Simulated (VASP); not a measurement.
Here is a VASP 6.6.1 calculation.

The input INCAR:

```
ALGO = Normal
EDIFF = 1E-6
ENCUT = 600
GGA = PE
GGA_COMPAT = F
ISIF = 2
ISMEAR = -1
LASPH = T
LCHARG = F
LREAL = F
LWAVE = F
NBANDS = 25
NELM = 120
PREC = Accurate
SIGMA = 0.05
```

The input KPOINTS:

```
k-points
0
Gamma
  7 7 7
```

Contents of POSCAR:

```
SiNi3
1.0
    3.1449559742      0.0000000000      0.0000000000
    0.0000000000      3.1449559742      0.0000000000
    0.0000000000      0.0000000000      3.1449559742
Si Ni
1 3
Direct
    0.0000000000      0.0000000000      0.0000000000
    0.0000000000      0.5000000000      0.5000000000
    0.5000000000      0.0000000000      0.5000000000
    0.5000000000      0.5000000000      0.0000000000
```

Potentials or basis: VASP PAW PBE potentials, release 64 (Si, Ni).

Command:

```sh
$ cat potpaw_PBE.64/Si/POTCAR potpaw_PBE.64/Ni/POTCAR > POTCAR
$ mpirun -np 1 vasp_std > vasp.out
```

Predict the pressure.

148.6 GPa.

Predict the band gap on the k mesh.

zero (bands 17 and 18 overlap by 0.30 eV).

Caveat: the cell stands under pressure. Spin polarisation is off, so any magnetic state and its effect on volume and gap are missing.

Run time: the PBE single point behind this (4 atoms in its input) took 19 s (wall time) on one MPI rank of Intel Xeon 8481C. The host was shared with other jobs.
